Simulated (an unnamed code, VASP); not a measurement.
**Sr: VASP beside the unnamed code**

INCAR

```
PREC = Accurate
ENCUT = 600
EDIFF = 1E-6
ISMEAR = 0
SIGMA = 0.1
LREAL = False
LASPH = True
NELM = 100
ALGO = Normal
ISIF = 3
LWAVE = False
LCHARG = False
GGA = PE
IBRION = 2
NSW = 80
EDIFFG = -0.05
```

Contents of KPOINTS:

```
Automatic mesh
0
Gamma
  8 8 8
```

POSCAR

```
Sr
1.0
    0.0000000000      2.3772314083      2.3772314083
    2.3772314083      0.0000000000      2.3772314083
    2.3772314083      2.3772314083      0.0000000000
Sr
1
Direct
    0.0000000000      0.0000000000      0.0000000000
```

Input for the unnamed code:

```yaml
crystal:
  lattice:
    - [0.0, 2.3772314083, 2.3772314083]
    - [2.3772314083, 0.0, 2.3772314083]
    - [2.3772314083, 2.3772314083, 0.0]
  atoms:
    - { symbol: Sr, position: [0.0, 0.0, 0.0] }
basis:
  ecutwfc: 420
kpoints:
  mp_grid: { grid: [8, 8, 8] }
hamiltonian:
  xc: pbe
scf:
  occupations: { method: gaussian, width: 0.1 }
output:
  forces: true
  stress: true
  eigenvalues: true
relax:
  adjacent_minimum: "off"
  f_tol: 0.05
  max_steps: 60
  cell: { stress_tol: 0.5 }
```

Alike in both runs: task relaxation of cell and atoms; functional PBE; k mesh 8 × 8 × 8; occupations gaussian, width 0.1 eV; no spin polarisation.

```csv
,VASP,unnamed code
version,VASP 6.6.1,unnamed code
potentials or method,"VASP PAW PBE potentials, release 64 (Sr_sv)","scalar-relativistic, plane waves, PAW"
plane-wave cutoff (eV),600,420
valence electrons in the cell,10,10
```

VASP gave:

```
gap on the k mesh at the Fermi level, each at its own relaxed structure (eV)  : none
relaxed volume (Å³/atom)                                                      : 54.11
relaxed length of the cell vector where the two differ most in proportion (Å) : 4.245
```

Which values does the unnamed code return?

gap on the k mesh at the Fermi level, each at its own relaxed structure (eV): none; relaxed volume (Å³/atom): 53.69; relaxed length of the cell vector where the two differ most in proportion (Å): 4.234.

A gap of «none» marks a metal or a gap that the smearing closes.

Noted on VASP's run: the volume moved by over 15 %.

Run times:

- unnamed code: 19 s of wall time on 1 thread of an Intel Xeon at 2.5 GHz (Skylake/Cascade Lake), started by `dft run input.yaml --threads 1 --pin off --max-ram 2560MiB --backend cpu --events-out ev --progress --plain --runs-dir out`.

Each run was timed once on a host shared with other jobs, which can slow it. The unnamed code's time covers its whole relaxation, of 9 steps. The unnamed code was a development build.
